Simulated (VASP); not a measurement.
Ba2Hf2O: relaxation of cell and atoms with PBE

Crystal: Ba2Hf2O.

```
CELL_PARAMETERS angstrom
4.33272 0.00000 0.00000
-2.16636 3.75224 0.00000
0.00000 0.00000 8.38657
ATOMIC_POSITIONS crystal
Ba 0.00000 0.00000 0.19511
Ba 0.00000 0.00000 0.80489
Hf 0.33333 0.66667 0.55091
Hf 0.66667 0.33333 0.44909
O 0.00000 0.00000 0.50000
```

The cell was generated, and may not be a known phase.

* Program: VASP 6.6.1
* Task: relaxation of cell and atoms
* Functional: PBE
* Potentials or basis: VASP PAW PBE potentials, release 64 (Ba_sv, Hf_pv, O)
* Cutoff: 600 eV
* k mesh: 6 × 6 × 2
* Occupations: gaussian, width 0.1 eV
* Spin: no spin polarisation
* Dipole correction: no
* Further INCAR settings: ALGO = Normal; EDIFF = 1e-06; IBRION = 2; EDIFFG = -0.04; NSW = 90; ISIF = 3

* Relaxed volume: 26.27 Å³/atom
* Relaxed cell: a = 3.536 Å, b = 3.536 Å, c = 12.130 Å, α = 90.00°, β = 90.00°, γ = 120.00°
* Space group after relaxing (to 0.1 Å): P-3m1 (No. 164)
* Energy gained by relaxing: 763.2 meV/atom
* Ionic steps: 43
* Pressure after relaxing: 0.0 GPa
* Largest force after relaxing: 0.029 eV/Å
* Band gap on the k mesh: zero (bands 23 and 24 overlap by 0.30 eV)

Forces on the atoms (eV/Å):
```
Ba   0.000  0.000 -0.010
Ba   0.000  0.000  0.010
Hf   0.000  0.000 -0.029
Hf   0.000  0.000  0.029
O    0.000  0.000  0.000
```

Step by step:
| step | energy change (eV) | largest force (eV/Å) | pressure (GPa) | volume (Å³) |
| --- | --- | --- | --- | --- |
| 1 | 0.0000 | 1.1168 | 10.08 | 136.34 |
| 3 | -0.9081 | 0.6719 | -0.50 | 166.26 |
| 5 | -1.6303 | 0.3495 | -1.23 | 168.02 |
| 7 | -1.8042 | 2.0267 | -1.61 | 167.16 |
| 9 | -2.1405 | 2.1508 | -1.60 | 164.87 |
| 11 | -1.4526 | 1.0097 | 2.16 | 142.47 |
| 13 | -2.7287 | 1.6690 | -0.82 | 156.49 |
| 15 | -2.9854 | 0.8468 | 0.96 | 152.24 |
| 17 | -3.0880 | 0.4575 | -2.04 | 158.07 |
| 19 | -3.2197 | 0.4498 | -1.68 | 154.94 |
| 21 | -3.6414 | 0.7828 | 0.41 | 141.05 |
| 23 | -3.6301 | 0.9705 | 1.48 | 138.12 |
| 25 | -3.6427 | 1.1023 | 2.28 | 134.26 |
| 27 | -3.7299 | 0.2424 | 0.36 | 133.39 |
| 29 | -3.7941 | 0.1341 | -0.29 | 134.69 |
| 31 | -3.8020 | 0.1157 | -0.59 | 135.29 |
| 33 | -3.8073 | 0.1802 | 0.17 | 133.15 |
| 35 | -3.8123 | 0.0828 | -0.11 | 132.52 |
| 37 | -3.8138 | 0.0762 | 0.29 | 131.10 |
| 39 | -3.8151 | 0.0460 | 0.15 | 131.01 |
| 41 | -3.8153 | 0.0533 | 0.07 | 130.95 |
| 43 | -3.8162 | 0.0289 | -0.02 | 131.35 |

Final structure:
```yaml
crystal:
  lattice:
    - [3.53600, 0.00000, 0.00000]
    - [-1.76800, 3.06227, 0.00000]
    - [0.00000, 0.00000, 12.13018]
  atoms:
    - { symbol: Ba, position: [0.00000, 0.00000, 0.15530] }
    - { symbol: Ba, position: [0.00000, 0.00000, 0.84470] }
    - { symbol: Hf, position: [0.33333, 0.66667, 0.59059] }
    - { symbol: Hf, position: [0.66667, 0.33333, 0.40941] }
    - { symbol: O, position: [0.00000, 0.00000, 0.50000] }
```

Levels at points of the mesh, in eV from the Fermi level:
| k point | band 19 | band 20 | band 21 | band 22 | band 23 | band 24 | band 25 | band 26 | band 27 |
| --- | --- | --- | --- | --- | --- | --- | --- | --- | --- |
| (0.00, 0.00, 0.00) | -3.86 | -1.73 | -1.48 | -0.22 | -0.21 | -0.21 | 0.38 | 0.65 | 1.60 |
| (0.50, 0.00, 0.00) | -2.16 | -1.70 | -1.38 | -1.09 | -0.97 | 0.17 | 0.29 | 0.43 | 1.42 |
| (0.00, 0.00, 0.50) | -3.64 | -2.51 | -0.76 | -0.46 | -0.22 | -0.22 | 0.47 | 0.82 | 1.66 |
| (0.50, 0.00, 0.50) | -2.16 | -1.73 | -1.33 | -1.12 | -0.97 | 0.09 | 0.10 | 1.36 | 1.45 |

Wall time 46 min on 1 thread of Intel(R) Xeon(R) 6975P-C (Granite Rapids), on a shared host, peak memory 0.36 GiB.

Caveat: the k points lie up to 0.34 Å⁻¹ apart in the final cell; a cell axis changed by over 15 % at a fixed basis, so the end point is rough; spin-orbit coupling is left out, which moves the levels of the heavy elements.
